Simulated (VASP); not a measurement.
GaSb, 2 atoms in the cell. Symmetry: F-43m, No. 216, cubic system. The conventional cell has a = 6.214 Å, b = 6.214 Å, c = 6.214 Å, α = 90.00°, β = 90.00°, γ = 90.00°. Ga (site symmetry -43m) has 4 Sb at 2.69 Å within 3.5 Å. Sb (site symmetry -43m) has 4 Ga at 2.69 Å within 3.5 Å. 

```yaml
Program: VASP 6.6.1
Task: single point
Functional: PBE
Potentials_or_basis: VASP PAW PBE potentials, release 64 (Ga_d, Sb)
Cutoff: 400 eV
k_mesh: 12 × 12 × 12
Occupations: gaussian, width 0.1 eV
Spin: no spin polarisation
Dipole_correction: no
k_mesh_for_the_DOS: 18 × 18 × 18
Occupations_for_the_DOS: tetrahedron
Further_INCAR_settings: ALGO = Normal; EDIFF = 1e-06
```

Potentials or basis: VASP PAW PBE potentials, release 64 (Ga_d, Sb).

Command:

```console
$ cat potpaw_PBE.64/Ga_d/POTCAR potpaw_PBE.64/Sb/POTCAR > POTCAR
$ cp INCAR.step1 INCAR
$ cp KPOINTS.step1 KPOINTS
$ mpirun -np 1 vasp_std > vasp.out
$ cp INCAR.step2 INCAR
$ cp KPOINTS.step2 KPOINTS
$ mpirun -np 1 vasp_std > vasp.out
```

Hardware: 1 thread of Intel Xeon 8481C, on a shared host.

Task: How long does it take, and how much memory?

Result: Wall time 81 s on 1 thread of Intel Xeon 8481C, on a shared host, peak memory 0.25 GiB. Counts: k points 195.
